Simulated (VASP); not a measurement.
# Se (P3_121) in VASP: notebook, part 2 of 2

VASP 6.6.1. Earlier steps stand in the parts before.

### 3 Relaxation of cell and atoms, PBE

This run uses another cell than the first one, of 27.26 Å³/atom.

The input, INCAR:

```
SYSTEM = Se
PREC     = Accurate       ! precision mode
ENCUT    = 600            ! plane-wave cutoff, eV
EDIFF    = 1E-7           ! SCF threshold, eV
ISMEAR   = 0              ! smearing method
SIGMA    = 0.02           ! smearing width, eV
LREAL    = .False.        ! projectors in reciprocal space
LASPH    = .True.         ! aspherical terms in the spheres
NELM     = 100            ! most SCF steps
ALGO     = Normal         ! electronic algorithm
ISIF     = 3              ! what is computed and relaxed
LWAVE    = .False.        ! write WAVECAR
LCHARG   = .False.        ! write CHGCAR
GGA      = PE             ! functional
IBRION   = 2              ! ionic algorithm
NSW      = 80             ! ionic steps
EDIFFG   = -0.01          ! ionic threshold
```

The input, KPOINTS:

```
regular mesh
0
Gamma
  9 9 8
  0 0 0
```

The input, POSCAR:

```
Se
1.0
    4.3662000000      0.0000000000      0.0000000000
   -2.1831000000      3.7812401180      0.0000000000
    0.0000000000      0.0000000000      4.9536000000
Se
3
Direct
    0.2254000000      0.0000000000      0.3333333333
    0.0000000000      0.2254000000      0.6666666667
    0.7746000000      0.7746000000      0.0000000000
```

Potentials or basis: VASP PAW PBE potentials, release 64 (Se).

Started as:

```bash
$ cat potpaw_PBE.64/Se/POTCAR > POTCAR
$ mpirun -np 1 vasp_std > vasp.out
```

OUTCAR:

```text
SYSTEM = Se
   PREC = Accurate
   ENCUT = 600
   EDIFF = 1E-7
   ISMEAR = 0
   LREAL = .False.
   LASPH = .True.
   NELM = 100
   ISIF = 3
   GGA = PE
   IBRION = 2
   NSW = 80
   EDIFFG = -0.01

 ion  position               nearest neighbor table
   1  0.225  0.000  0.333-   3 2.37   2 2.37
   2  0.000  0.225  0.667-   3 2.37   1 2.37
   3  0.775  0.775  0.000-   2 2.37   1 2.37

  LATTYP: Found a hexagonal cell.
 ALAT       =     4.3662000000
 C/A-ratio  =     1.1345334616

  Lattice vectors:

 A1 = (   4.3662000000,   0.0000000000,   0.0000000000)
 A2 = (  -2.1831000000,   3.7812401180,   0.0000000000)
 A3 = (   0.0000000000,   0.0000000000,   4.9536000000)

Analysis of symmetry for initial positions (statically):
=====================================================================
 Subroutine PRICEL returns:
 Original cell was already a primitive cell.

 Routine SETGRP: Setting up the symmetry group for a
 hexagonal supercell.

 Subroutine GETGRP returns: Found  6 space group operations
 (whereof  2 operations were pure point group operations)
 out of a pool of 24 trial point group operations.

The static configuration has the point symmetry C_2 .
 The point group associated with its full space group is D_3 .

Analysis of symmetry for dynamics (positions and initial velocities):
=====================================================================
 Subroutine PRICEL returns:
 Original cell was already a primitive cell.

 Routine SETGRP: Setting up the symmetry group for a
 hexagonal supercell.

 Subroutine GETGRP returns: Found  6 space group operations
 (whereof  2 operations were pure point group operations)
 out of a pool of 24 trial point group operations.

The dynamic configuration has the point symmetry C_2 .
 The point group associated with its full space group is D_3 .

 Subroutine INISYM returns: Found  6 space group operations
 (whereof  2 operations are pure point group operations),
[... 153 lines left out ...]
  Direction    XX          YY          ZZ          XY          YZ          ZX
  --------------------------------------------------------------------------------------
  -------------------------------------------------------------------------------------
  Total        1.1739983      1.1739983      2.1043731      0.0000000      0.0000000     -0.0000000
  in kB       22.9995443     22.9995443     41.2263135      0.0000000      0.0000000     -0.0000000
  external PRESSURE =      29.0751340 kB  Pullay stress =       0.0000000 kB
[... 92 lines left out ...]
  FREE ENERGIE OF THE ION-ELECTRON SYSTEM (eV)
  ---------------------------------------------------
  free  energy   TOTEN  =       -10.5051304181 eV

  energy  without entropy=      -10.5051304181  energy(sigma->0) =      -10.50513042

[... ionic steps 4 to 13 ...]

--------------------------------------- Ionic step       14  -------------------------------------------

 number of electron      18.0000001 magnetization

------------------------ aborting loop because EDIFF is reached ----------------------------------------
[... 69 lines left out ...]
--------------------------------------- Ionic step       16  -------------------------------------------

 number of electron      18.0000001 magnetization

 Free energy of the ion-electron system (eV)
  ---------------------------------------------------
  ext. energy  EPLUGINS =         0.00000000
  ---------------------------------------------------
  free energy    TOTEN  =       -10.51082724 eV

  energy without entropy =      -10.51082724  energy(sigma->0) =      -10.51082724

 E-fermi :   1.9190     XC(G=0):  -8.4341

 val. band max:        1.8336986444   @ k =   0.4444   0.1111   0.5000
 cond. band min:       2.8582210004   @ k =   0.3333   0.3333   0.5000
 fundamental gap:      1.0245223560
 Fermi energy:         1.9189883357

 k-point     1 :       0.0000    0.0000    0.0000
  band No.  band energies     occupation
      1     -13.5247      2.00000
      2      -9.7135      2.00000
      3      -9.7135      2.00000
      4      -1.8739      2.00000
      5      -1.8739      2.00000
      6      -1.5792      2.00000
      7      -0.0023      2.00000
      8      -0.0023      2.00000
      9       1.5301      2.00000
     10       3.7638      0.00000
     11       3.7638      0.00000
     12       4.1316      0.00000
     13       7.7396      0.00000
[... 354 lines left out ...]
  band No.  band energies     occupation
      1     -13.2391      2.00000
      2     -10.4874      2.00000
      3      -9.1945      2.00000
      4      -2.7067      2.00000
      5      -2.5343      2.00000
      6      -1.3383      2.00000
      7      -0.1577      2.00000
      8       0.3646      2.00000
      9       1.1670      2.00000
     10       3.7227      0.00000
     11       4.1166      0.00000
     12       4.6646      0.00000
     13       7.9095      0.00000

 [... further k-points ...]

------------------------ aborting loop because EDIFF is reached ----------------------------------------

  FORCE on cell =-STRESS in cart. coord.  units (eV):
  Direction    XX          YY          ZZ          XY          YZ          ZX
  --------------------------------------------------------------------------------------
  -------------------------------------------------------------------------------------
  Total        0.0093986      0.0093986      0.0166793      0.0000000      0.0000000     -0.0000000
  in kB        0.1687292      0.1687292      0.2994370      0.0000000      0.0000000     -0.0000000
  external PRESSURE =       0.2122984 kB  Pullay stress =       0.0000000 kB
[... 18 lines left out ...]
  FREE ENERGIE OF THE ION-ELECTRON SYSTEM (eV)
  ---------------------------------------------------
  free  energy   TOTEN  =       -10.5108272412 eV

  energy  without entropy=      -10.5108272412  energy(sigma->0) =      -10.51082724

 reached required accuracy - stopping structural energy minimisation
```

Wall time 7.1 min (1 thread of Intel Xeon Platinum 8488C (Sapphire Rapids), shared host); peak memory 0.28 GiB.

What came out:

```
Free energy                           : -10.5108 eV
Relaxed volume                        : 29.75 Å³/atom
Relaxed cell                          : a = 4.519 Å, b = 4.519 Å, c = 5.046 Å, α = 90.00°, β = 90.00°, γ = 120.00°
Space group after relaxing (to 0.1 Å) : P3_121 (No. 152)
Energy gained by relaxing             : 13.6 meV/atom
Ionic steps                           : 16
Pressure after relaxing               : 0.0 GPa
Band gap on the k mesh                : 1.02 eV (least direct gap 1.23 eV)
```

Forces on the atoms (eV/Å):
```
Se   0.002  0.000  0.000
Se  -0.001  0.002  0.000
Se  -0.001 -0.002  0.000
```

Step by step:
| step | energy change (eV) | largest force (eV/Å) | pressure (GPa) | volume (Å³) |
| --- | --- | --- | --- | --- |
| 1 | 0.0000 | 0.4328 | 2.91 | 81.78 |
| 2 | -0.0049 | 0.5156 | -2.12 | 87.77 |
| 3 | -0.0350 | 0.0946 | 0.10 | 84.78 |
| 4 | -0.0350 | 0.0851 | 0.15 | 84.72 |
| 5 | -0.0363 | 0.0654 | 0.13 | 85.00 |
| 6 | -0.0378 | 0.0147 | 0.09 | 85.70 |
| 7 | -0.0378 | 0.0076 | 0.09 | 85.79 |
| 8 | -0.0383 | 0.0186 | 0.02 | 86.16 |
| 9 | -0.0392 | 0.0514 | -0.17 | 87.28 |
| 10 | -0.0390 | 0.1141 | -0.50 | 89.53 |
| 11 | -0.0394 | 0.0755 | -0.31 | 88.17 |
| 12 | -0.0396 | 0.0713 | -0.29 | 88.24 |
| 13 | -0.0399 | 0.0585 | -0.23 | 88.42 |
| 14 | -0.0405 | 0.0316 | -0.12 | 88.80 |
| 15 | -0.0406 | 0.0260 | 0.12 | 89.56 |
| 16 | -0.0407 | 0.0020 | 0.02 | 89.24 |

Final structure:
```cif
data_structure
_symmetry_space_group_name_H-M 'P 1'
_symmetry_Int_Tables_number 1
_cell_length_a 4.5191
_cell_length_b 4.5191
_cell_length_c 5.0460
_cell_angle_alpha 90.000
_cell_angle_beta 90.000
_cell_angle_gamma 120.000
_cell_volume 89.24
loop_
_atom_site_label
_atom_site_type_symbol
_atom_site_fract_x
_atom_site_fract_y
_atom_site_fract_z
_atom_site_occupancy
Se1 Se 0.21927 0.00000 0.33333 1
Se2 Se 0.00000 0.21927 0.66667 1
Se3 Se 0.78073 0.78073 0.00000 1
```
